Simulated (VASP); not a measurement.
SbTePd, 12 atoms in the cell. The typed cell holds 12 atoms: a = 6.633 Å, b = 6.633 Å, c = 6.633 Å, α = 90.00°, β = 90.00°, γ = 90.00°. 

* Program: VASP 6.6.1
* Task: single point
* Functional: PBEsol
* Potentials or basis: VASP PAW PBE potentials, release 64 (Pd, Sb, Te)
* Cutoff: 400 eV
* k mesh: 2 × 2 × 2
* Occupations: fermi-dirac, width 0.05 eV
* Spin: no spin polarisation
* Dipole correction: no
* Further INCAR settings: ALGO = Normal; EDIFF = 1e-06; NBANDS = 54

Potentials or basis: VASP PAW PBE potentials, release 64 (Pd, Sb, Te).

The run is started by

```bash
$ cat potpaw_PBE.64/Pd/POTCAR potpaw_PBE.64/Sb/POTCAR potpaw_PBE.64/Te/POTCAR > POTCAR
$ mpirun -np 1 vasp_std > vasp.out
```

Hardware: 1 thread of Intel Xeon 8481C, with other jobs on the host.

Problem. Estimate the wall time of this run.

Solution. Wall time 4.6 min on 1 thread of Intel Xeon 8481C (shared host), peak memory 0.35 GiB. Counts: scf iterations 16, k points 8.
